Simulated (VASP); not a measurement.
# BeTe3 (P6_3/mmc) in VASP: notebook

The runs below take BeTe3 through single point, relaxation of cell and atoms, with PBE.

Program: VASP 6.6.1. These are calculated values, not measurements. Logs are shortened: lines on timing, memory, paths and dates and some standing lists are left out, and cuts for length are marked.

## 1. The cell of the first run

Symmetry: P6_3/mmc, No. 194, hexagonal system. The conventional cell has a = 7.482 Å, b = 7.482 Å, c = 5.754 Å, α = 90.00°, β = 90.00°, γ = 120.00°. Within 4.7 Å of Be (site symmetry -6m2) lie 12 Te at 3.60 to 3.74 Å. Within 4.7 Å of Te (site symmetry mm2) lie 8 Te at 3.60 to 3.75 Å and 4 Be at 3.60 to 3.74 Å.

The cell was generated, and may not be a known phase.

## 2. Single point, PBE

File INCAR:

```
SYSTEM = BeTe3
PREC     = Accurate       ! precision mode
ENCUT    = 520            ! plane-wave cutoff, eV
EDIFF    = 1E-6           ! SCF threshold, eV
ISMEAR   = 0              ! smearing method
SIGMA    = 0.1            ! smearing width, eV
LREAL    = .FALSE.        ! projectors in reciprocal space
LASPH    = .TRUE.         ! aspherical terms in the spheres
NELM     = 60             ! most SCF steps
ALGO     = Normal         ! electronic algorithm
ISIF     = 2              ! what is computed and relaxed
LWAVE    = .FALSE.        ! write WAVECAR
LCHARG   = .FALSE.        ! write CHGCAR
GGA      = PE             ! functional
NBANDS   = 30             ! bands
```

File KPOINTS:

```
Automatic mesh
0
G
  3 3 4
  0 0 0
```

File POSCAR:

```
BeTe3
1.0
    7.4821604900      0.0000000000      0.0000000000
   -3.7410802500      6.4797410600      0.0000000000
    0.0000000000      0.0000000000      5.7541269500
Be Te
2 6
Direct
    0.3333333300      0.6666666700      0.7500000000
    0.6666666700      0.3333333300      0.2500000000
    0.1664760400      0.3329520800      0.2500000000
    0.6670479200      0.8335239600      0.2500000000
    0.1664760400      0.8335239600      0.2500000000
    0.8335239600      0.6670479200      0.7500000000
    0.3329520800      0.1664760400      0.7500000000
    0.8335239600      0.1664760400      0.7500000000
```

Potentials or basis: VASP PAW PBE potentials, release 64 (Be, Te).

The run is started by

```sh
cat potpaw_PBE.64/Be/POTCAR potpaw_PBE.64/Te/POTCAR > POTCAR
mpirun -np 1 vasp_std > vasp.out
```

OUTCAR:

```text
SYSTEM = BeTe3
   PREC = Accurate
   ENCUT = 520
   EDIFF = 1E-6
   ISMEAR = 0
   LREAL = .FALSE.
   LASPH = .TRUE.
   NELM = 60
   ISIF = 2
   GGA = PE

 ion  position               nearest neighbor table
   1  0.333  0.667  0.750-
   2  0.667  0.333  0.250-
   3  0.166  0.333  0.250-   8 3.60   8 3.60   7 3.60   7 3.60
   4  0.667  0.834  0.250-   8 3.60   8 3.60   6 3.60   6 3.60
   5  0.166  0.834  0.250-   6 3.60   6 3.60   7 3.60   7 3.60
   6  0.834  0.667  0.750-   5 3.60   5 3.60   4 3.60   4 3.60
   7  0.333  0.166  0.750-   5 3.60   5 3.60   3 3.60   3 3.60
   8  0.834  0.166  0.750-   3 3.60   3 3.60   4 3.60   4 3.60

  LATTYP: Found a hexagonal cell.
 ALAT       =     7.4821604900
 C/A-ratio  =     0.7690461809

  Lattice vectors:

 A1 = (   7.4821604900,   0.0000000000,   0.0000000000)
 A2 = (  -3.7410802500,   6.4797410600,   0.0000000000)
 A3 = (   0.0000000000,   0.0000000000,   5.7541269500)

Analysis of symmetry for initial positions (statically):
=====================================================================
 Subroutine PRICEL returns:
 Original cell was already a primitive cell.

 Routine SETGRP: Setting up the symmetry group for a
 hexagonal supercell.

 Subroutine GETGRP returns: Found 24 space group operations
 (whereof 12 operations were pure point group operations)
 out of a pool of 24 trial point group operations.

The static configuration has the point symmetry D_3d.
 The point group associated with its full space group is D_6h.

Analysis of symmetry for dynamics (positions and initial velocities):
=====================================================================
 Subroutine PRICEL returns:
 Original cell was already a primitive cell.

 Routine SETGRP: Setting up the symmetry group for a
 hexagonal supercell.

 Subroutine GETGRP returns: Found 24 space group operations
 (whereof 12 operations were pure point group operations)
 out of a pool of 24 trial point group operations.

The dynamic configuration has the point symmetry D_3d.
 The point group associated with its full space group is D_6h.

 Subroutine INISYM returns: Found 24 space group operations
 (whereof 12 operations are pure point group operations),
 and found     1 'primitive' translations

----------------------------------------------------------------------------------------

                                     Primitive cell

  volume of cell :     278.9742

  direct lattice vectors                    reciprocal lattice vectors
     7.482160490  0.000000000  0.000000000     0.133651236  0.077163577  0.000000000
    -3.741080250  6.479741060  0.000000000     0.000000000  0.154327155  0.000000000
     0.000000000  0.000000000  5.754126950     0.000000000  0.000000000  0.173788310

  length of vectors
     7.482160490  7.482160493  5.754126950     0.154327155  0.154327155  0.173788310

  position of ions in fractional coordinates (direct lattice)
     0.333333330  0.666666670  0.750000000
     0.666666670  0.333333330  0.250000000
     0.166476040  0.332952080  0.250000000
     0.667047920  0.833523960  0.250000000
     0.166476040  0.833523960  0.250000000
     0.833523960  0.667047920  0.750000000
     0.332952080  0.166476040  0.750000000
     0.833523960  0.166476040  0.750000000

  ion indices of the primitive-cell ions
   primitive index   ion index
                 1           1
                 2           2
                 3           3
                 4           4
                 5           5
                 6           6
                 7           7
                 8           8

----------------------------------------------------------------------------------------

 KPOINTS: Automatic mesh

Automatic generation of k-mesh.
 Grid dimensions read from file:
 generate k-points for:    3    3    4

 Generating k-lattice:

  Cartesian coordinates                     Fractional coordinates (reciprocal lattice)
     0.044550412  0.025721192  0.000000000     0.333333333  0.000000000  0.000000000
     0.000000000  0.051442385  0.000000000     0.000000000  0.333333333  0.000000000
     0.000000000  0.000000000  0.043447078     0.000000000  0.000000000  0.250000000

  Length of vectors
     0.051442385  0.051442385  0.043447078

  Shift w.r.t. Gamma in fractional coordinates (k-lattice)
     0.000000000  0.000000000  0.000000000

 Subroutine IBZKPT returns following result:
 ===========================================

 Found      9 irreducible k-points:

 Following reciprocal coordinates:
            Coordinates               Weight
  0.000000  0.000000  0.000000      1.000000
  0.333333  0.000000  0.000000      6.000000
  0.333333  0.333333  0.000000      2.000000
  0.000000  0.000000  0.250000      2.000000
  0.333333  0.000000  0.250000     12.000000
  0.333333  0.333333  0.250000      4.000000
  0.000000  0.000000  0.500000      1.000000
  0.333333  0.000000  0.500000      6.000000
  0.333333  0.333333  0.500000      2.000000
[... 71 lines left out ...]
 fundamental gap:      0.0408893040
 Fermi energy:         3.6373589169

 k-point     1 :       0.0000    0.0000    0.0000
  band No.  band energies     occupation
      1      -8.2410      2.00000
      2      -6.9288      2.00000
      3      -6.9288      2.00000
      4      -6.5887      2.00000
      5      -6.1203      2.00000
      6      -6.1203      2.00000
[... 22 lines left out ...]
     29       7.4630      0.00000
     30       7.5765      0.00000

 k-point     2 :       0.3333    0.0000    0.0000
  band No.  band energies     occupation
      1      -8.0340      2.00000
      2      -7.2885      2.00000
      3      -6.9813      2.00000
      4      -6.5613      2.00000
      5      -6.1287      2.00000
      6      -6.0612      2.00000
[... 22 lines left out ...]
     29       6.5818      0.00000
     30       7.0947      0.00000

 k-point     3 :       0.3333    0.3333    0.0000
  band No.  band energies     occupation
      1      -7.8458      2.00000
      2      -7.3296      2.00000
      3      -7.3296      2.00000
      4      -6.2538      2.00000
      5      -6.2538      2.00000
      6      -6.1043      2.00000
[... 22 lines left out ...]
     29       6.6467      0.00000
     30       6.6467      0.00000

 k-point     4 :       0.0000    0.0000    0.2500
  band No.  band energies     occupation
      1      -8.0519      2.00000
      2      -6.9049      2.00000
      3      -6.8086      2.00000
      4      -6.8086      2.00000
      5      -6.2312      2.00000
      6      -6.2312      2.00000
[... 22 lines left out ...]
     29       7.3607      0.00000
     30       7.3632      0.00000

 k-point     5 :       0.3333    0.0000    0.2500
  band No.  band energies     occupation
      1      -7.8478      2.00000
      2      -7.1693      2.00000
      3      -6.8518      2.00000
      4      -6.7540      2.00000
      5      -6.3803      2.00000
      6      -6.1976      2.00000
[... 22 lines left out ...]
     29       6.9418      0.00000
     30       6.9607      0.00000

 k-point     6 :       0.3333    0.3333    0.2500
  band No.  band energies     occupation
      1      -7.6511      2.00000
      2      -7.2178      2.00000
      3      -7.2178      2.00000
      4      -6.4483      2.00000
      5      -6.3730      2.00000
      6      -6.3730      2.00000
[... 22 lines left out ...]
     29       6.4100      0.00000
     30       7.0462      0.00000

 k-point     7 :       0.0000    0.0000    0.5000
  band No.  band energies     occupation
      1      -7.5377      2.00000
      2      -7.5377      2.00000
      3      -6.5160      2.00000
      4      -6.5160      2.00000
      5      -6.5160      2.00000
      6      -6.5160      2.00000
[... 22 lines left out ...]
     29       7.2906      0.00000
     30       7.2906      0.00000

 k-point     8 :       0.3333    0.0000    0.5000
  band No.  band energies     occupation
      1      -7.3574      2.00000
      2      -7.3574      2.00000
      3      -6.7828      2.00000
      4      -6.7828      2.00000
      5      -6.5290      2.00000
      6      -6.5290      2.00000
[... 22 lines left out ...]
     29       7.0717      0.00000
     30       7.0733      0.00000

 k-point     9 :       0.3333    0.3333    0.5000
  band No.  band energies     occupation
      1      -7.1178      2.00000
      2      -7.1178      2.00000
      3      -7.0546      2.00000
      4      -7.0546      2.00000
      5      -6.5456      2.00000
      6      -6.5456      2.00000
[... 22 lines left out ...]
     29       6.4800      0.00000
     30       6.4800      0.00000

------------------------ aborting loop because EDIFF is reached ----------------------------------------

  FORCE on cell =-STRESS in cart. coord.  units (eV):
  Direction    XX          YY          ZZ          XY          YZ          ZX
  --------------------------------------------------------------------------------------
  -------------------------------------------------------------------------------------
  Total      -12.9230440    -12.9230440    -17.1122069      0.0000000     -0.0000000      0.0000000
  in kB      -74.2183501    -74.2183501    -98.2771368      0.0000001     -0.0000000      0.0000000
  external PRESSURE =     -82.2379457 kB  Pullay stress =       0.0000000 kB

 VOLUME and BASIS-vectors are now :
 -----------------------------------------------------------------------------
  energy-cutoff  :      520.00
  volume of cell :      278.97
      direct lattice vectors                 reciprocal lattice vectors
     7.482160490  0.000000000  0.000000000     0.133651236  0.077163577  0.000000000
    -3.741080250  6.479741060  0.000000000     0.000000000  0.154327155  0.000000000
     0.000000000  0.000000000  5.754126950     0.000000000  0.000000000  0.173788310

 POSITION                                       TOTAL-FORCE (eV/Angst)
 -----------------------------------------------------------------------------------
     -0.00000      4.31983      4.31560        -0.000000     -0.000000      0.000000
      3.74108      2.15991      1.43853         0.000000     -0.000000      0.000000
     -0.00000      2.15744      1.43853        -0.000000      0.236918      0.000000
      1.87268      5.40102      1.43853        -0.205177     -0.118459     -0.000000
     -1.87268      5.40102      1.43853         0.205177     -0.118459     -0.000000
      3.74108      4.32230      4.31560         0.000000     -0.236918      0.000000
      1.86840      1.07872      4.31560         0.205177      0.118459      0.000000
      5.61376      1.07872      4.31560        -0.205177      0.118459      0.000000
 -----------------------------------------------------------------------------------
    total drift:                               -0.000012      0.000007      0.000000

  FREE ENERGIE OF THE ION-ELECTRON SYSTEM (eV)
  ---------------------------------------------------
  free  energy   TOTEN  =       -17.5763525072 eV

  energy  without entropy=      -17.5318368015  energy(sigma->0) =      -17.55409465
```

Wall time 35 s (1 thread of Intel Xeon 6975P-C (Granite Rapids), shared host); peak memory 0.39 GiB.

Results:

```
Free energy            : -17.5764 eV
Pressure               : -8.2 GPa
Largest force          : 0.237 eV/Å
Band gap on the k mesh : zero (bands 20 and 21 overlap by 0.56 eV)
```

Forces in eV/Å, atoms in the order of the input:
```
Be   0.000  0.000  0.000
Be   0.000  0.000  0.000
Te   0.000  0.237  0.000
Te  -0.205 -0.118  0.000
Te   0.205 -0.118  0.000
Te   0.000 -0.237  0.000
Te   0.205  0.118  0.000
Te  -0.205  0.118  0.000
```

Stress tensor (GPa, compression positive):
```
-7.42  0.00  0.00
 0.00 -7.42  0.00
 0.00  0.00 -9.83
```

Caveat: the cell stands under tension; semilocal functionals underestimate gaps, and a narrow one can read as zero; spin-orbit coupling is left out, which moves the levels of the heavy elements; this functional lacks dispersion, which binds layers or chains, so the pressure and a relaxed spacing across them are unreliable.

## 3. Single point, PBE

This run uses another cell than the first one, of 27.54 Å³/atom.

File INCAR:

```
SYSTEM = BeTe3
ALGO = Normal
EDIFF = 1E-6
ENCUT = 520
GGA = PE
ISIF = 2
ISMEAR = 0
LASPH = .True.
LCHARG = .False.
LREAL = .False.
LWAVE = .False.
NBANDS = 30
NELM = 100
PREC = Accurate
SIGMA = 0.1
```

File KPOINTS:

```
k-points
0
Gamma
  6 6 10
  0 0 0
```

File POSCAR:

```
BeTe3
1.0
    8.4414752750      0.0000000000      0.0000000000
   -4.2207376375      7.3105320336      0.0000000000
    0.0000000000      0.0000000000      3.5698605885
Be Te
2 6
Direct
    0.3333333333      0.6666666667      0.7500000000
    0.6666666667      0.3333333333      0.2500000000
    0.2032758075      0.4065516150      0.2500000000
    0.5934483850      0.7967241925      0.2500000000
    0.2032758075      0.7967241925      0.2500000000
    0.7967241925      0.5934483850      0.7500000000
    0.4065516150      0.2032758075      0.7500000000
    0.7967241925      0.2032758075      0.7500000000
```

Potentials or basis: VASP PAW PBE potentials, release 64 (Be, Te).

The run is started by

```sh
cat potpaw_PBE.64/Be/POTCAR potpaw_PBE.64/Te/POTCAR > POTCAR
mpirun -np 1 vasp_std > vasp.out
```

Run time: 2.1 min. Hardware: 1 thread of Intel Xeon 6975P-C (Granite Rapids), shared host; peak memory 0.44 GiB.

Results (log left out):

- Free energy: -24.5649 eV
- Pressure: 0.0 GPa
- Largest force: 0.008 eV/Å
- Band gap on the k mesh: zero (bands 20 and 21 overlap by 1.24 eV)

Forces on the atoms (eV/Å):
```
Be   0.000  0.000  0.000
Be   0.000  0.000  0.000
Te   0.000 -0.008  0.000
Te   0.007  0.004  0.000
Te  -0.007  0.004  0.000
Te   0.000  0.008  0.000
Te  -0.007 -0.004  0.000
Te   0.007 -0.004  0.000
```

Levels at points of the mesh, in eV from the Fermi level:
```tsv
k point	band 17	band 18	band 19	band 20	band 21	band 22	band 23	band 24
(0.00, 0.00, 0.00)	-0.68	0.46	0.46	0.72	0.72	1.19	1.19	2.40
(0.50, 0.00, 0.00)	-0.12	0.22	0.36	0.60	0.90	1.35	1.50	1.67
(0.00, 0.00, 0.50)	-1.39	-1.39	-0.41	-0.41	0.20	0.20	0.20	0.20
(0.50, 0.00, 0.50)	-2.06	-2.06	-0.29	-0.29	-0.14	-0.14	0.52	0.52
```

Caveat: spin-orbit coupling is left out, which moves the levels of the heavy elements.

## 4. Relaxation of cell and atoms, PBE

This run uses another cell than the first one, of 27.35 Å³/atom.

File INCAR:

```
ALGO = Normal
EDIFF = 1E-6
EDIFFG = -0.01
ENCUT = 600
GGA = PE
IBRION = 2
ISIF = 3
ISMEAR = 0
LASPH = T
LCHARG = F
LREAL = F
LWAVE = F
NELM = 80
NSW = 100
PREC = Accurate
SIGMA = 0.1
```

File KPOINTS:

```
k-points
0
Gamma
  6 6 10
```

File POSCAR:

```
BeTe3
1.0
    8.3972840556      0.0000000000      0.0000000000
   -4.1986420278      7.2722613150      0.0000000000
    0.0000000000      0.0000000000      3.5825441275
Be Te
2 6
Direct
    0.3333333333      0.6666666667      0.7500000000
    0.6666666667      0.3333333333      0.2500000000
    0.2023004554      0.4046009108      0.2500000000
    0.5953990892      0.7976995446      0.2500000000
    0.2023004554      0.7976995446      0.2500000000
    0.7976995446      0.5953990892      0.7500000000
    0.4046009108      0.2023004554      0.7500000000
    0.7976995446      0.2023004554      0.7500000000
```

The run is started by

```sh
cat potpaw_PBE.64/Be/POTCAR potpaw_PBE.64/Te/POTCAR > POTCAR
mpirun -np 1 vasp_std > vasp.out
```

Run time: 10 min. Hardware: 1 thread of Intel Xeon 6975P-C (Granite Rapids), shared host; peak memory 0.56 GiB.

It converged, with:

```yaml
Free_energy: -24.5650 eV
Relaxed_volume: 27.52 Å³/atom
Relaxed_cell: a = 8.438 Å, b = 8.438 Å, c = 3.571 Å, α = 90.00°, β = 90.00°, γ = 120.00°
Space_group_after_relaxing_to_0.1_Å: P6_3/mmc (No. 194)
Energy_gained_by_relaxing: 0.2 meV/atom
Ionic_steps: 9
Pressure_after_relaxing: 0.0 GPa
Band_gap_on_the_k_mesh: zero (bands 20 and 21 overlap by 1.24 eV)
```

Step by step:
| step | energy change (eV) | largest force (eV/Å) | pressure (GPa) | volume (Å³) |
| --- | --- | --- | --- | --- |
| 1 | 0.0000 | 0.0324 | 0.01 | 218.78 |
| 2 | -0.0003 | 0.0224 | 0.04 | 218.81 |
| 3 | -0.0006 | 0.0066 | 0.11 | 218.92 |
| 4 | -0.0007 | 0.0063 | 0.08 | 219.12 |
| 5 | -0.0010 | 0.0053 | 0.00 | 219.74 |
| 6 | -0.0008 | 0.0034 | -0.15 | 220.98 |
| 7 | -0.0011 | 0.0051 | -0.04 | 220.08 |
| 8 | -0.0012 | 0.0032 | -0.03 | 220.11 |
| 9 | -0.0013 | 0.0009 | 0.00 | 220.19 |

Final structure:
```
Be Te
1.0
     8.43763    0.00000    0.00000
    -4.21882    7.30721    0.00000
     0.00000    0.00000    3.57133
Be Te
2 6
Direct
  0.33333 0.66667 0.75000
  0.66667 0.33333 0.25000
  0.20314 0.40628 0.25000
  0.59372 0.79686 0.25000
  0.20314 0.79686 0.25000
  0.79686 0.59372 0.75000
  0.40628 0.20314 0.75000
  0.79686 0.20314 0.75000
```

Levels at points of the mesh, in eV from the Fermi level:
| k point | band 17 | band 18 | band 19 | band 20 | band 21 | band 22 | band 23 | band 24 |
| --- | --- | --- | --- | --- | --- | --- | --- | --- |
| (0.00, 0.00, 0.00) | -0.68 | 0.46 | 0.46 | 0.73 | 0.73 | 1.18 | 1.18 | 2.40 |
| (0.50, 0.00, 0.00) | -0.12 | 0.21 | 0.35 | 0.61 | 0.90 | 1.35 | 1.50 | 1.67 |
| (0.00, 0.00, 0.50) | -1.38 | -1.38 | -0.42 | -0.42 | 0.20 | 0.20 | 0.20 | 0.20 |
| (0.50, 0.00, 0.50) | -2.05 | -2.05 | -0.29 | -0.29 | -0.15 | -0.15 | 0.52 | 0.52 |

Caveat: spin-orbit coupling is left out, which moves the levels of the heavy elements.

## 5. Overview

| task | cell | k mesh | cutoff (eV) | gap on the mesh (eV) | pressure (GPa) | largest force (eV/Å) |
| --- | --- | --- | --- | --- | --- | --- |
| single point | a = 7.482, b = 7.482, c = 5.754 Å, angles 90.0, 90.0, 120.0°, 8 atoms, atomic positions A | 3 × 3 × 4 | 520 | none | -8.2 | 0.24 |
| single point | a = 8.441, b = 8.441, c = 3.570 Å, angles 90.0, 90.0, 120.0°, 8 atoms, atomic positions B | 6 × 6 × 10 | 520 | none | 0.0 | 0.01 |
| relaxation of cell and atoms | relaxed from a = 8.397, b = 8.397, c = 3.583 Å, angles 90.0, 90.0, 120.0°, 8 atoms, atomic positions C | 6 × 6 × 10 | 600 | none | 0.0 | - |

Alike in all rows: level PBE; potentials or basis VASP PAW PBE potentials, release 64 (Be, Te); no spin polarisation; smearing gaussian 0.1 eV.

Caveats: spin-orbit coupling is left out, which moves the levels of the heavy elements; the cell stands under tension (at least some runs); semilocal functionals underestimate gaps, and a narrow one can read as zero (at least some runs); this functional lacks dispersion, which binds layers or chains, so the pressure and a relaxed spacing across them are unreliable (at least some runs).

Total energies depend on the potentials used, so only differences within one code and one set of settings carry meaning.

The gap in the log of VASP goes by the Fermi energy; the results here count the filled bands.